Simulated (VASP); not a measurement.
Input of a VASP 6.6.1 run:

The input INCAR:

```
PREC     = Accurate       # precision mode
ENCUT    = 600            # plane-wave cutoff, eV
EDIFF    = 1E-8           # SCF threshold, eV
ISMEAR   = 0              # smearing method
SIGMA    = 0.01           # smearing width, eV
LREAL    = False          # projectors in reciprocal space
LASPH    = True           # aspherical terms in the spheres
NELM     = 120            # most SCF steps
ALGO     = Normal         # electronic algorithm
ISIF     = 3              # what is computed and relaxed
LWAVE    = False          # write WAVECAR
LCHARG   = False          # write CHGCAR
GGA      = PE             # functional
NBANDS   = 11             # bands
IBRION   = 6              # ionic algorithm
NFREE    = 2            
POTIM    = 0.015          # step
NSW      = 1              # ionic steps
GGA_COMPAT= False
```

The input KPOINTS:

```
regular mesh
0
Gamma
  10 10 10
```

File POSCAR:

```
BN
1.0
    0.0000000000      1.8123755289      1.8123755289
    1.8123755289      0.0000000000      1.8123755289
    1.8123755289      1.8123755289      0.0000000000
B N
1 1
Direct
    0.0000000000      0.0000000000      0.0000000000
    0.2500000000      0.2500000000      0.2500000000
```

Potentials or basis: VASP PAW PBE potentials, release 64 (B, N).

Launch:

```bash
$ cat potpaw_PBE.64/B/POTCAR potpaw_PBE.64/N/POTCAR > POTCAR
$ mpirun -np 1 vasp_std > vasp.out
```

Predict the elastic constants C11, C12, C44.

780, 170, 444 GPa.

Predict the Voigt bulk modulus.

373 GPa.

Estimate the highest phonon frequency at Γ, LO-TO splitting left out.

1029 cm⁻¹.

Phonon frequencies in cm⁻¹ (negative: imaginary):
```
              q point           frequencies
(0.000, 0.000, 0.000)  0 0 0 1029 1029 1029
```

Run time: the PBE elastic-constant run behind this (2 atoms in its input) took 3.4 min of wall time on one MPI rank of Intel Xeon (Emerald Rapids). The host was shared with other jobs.
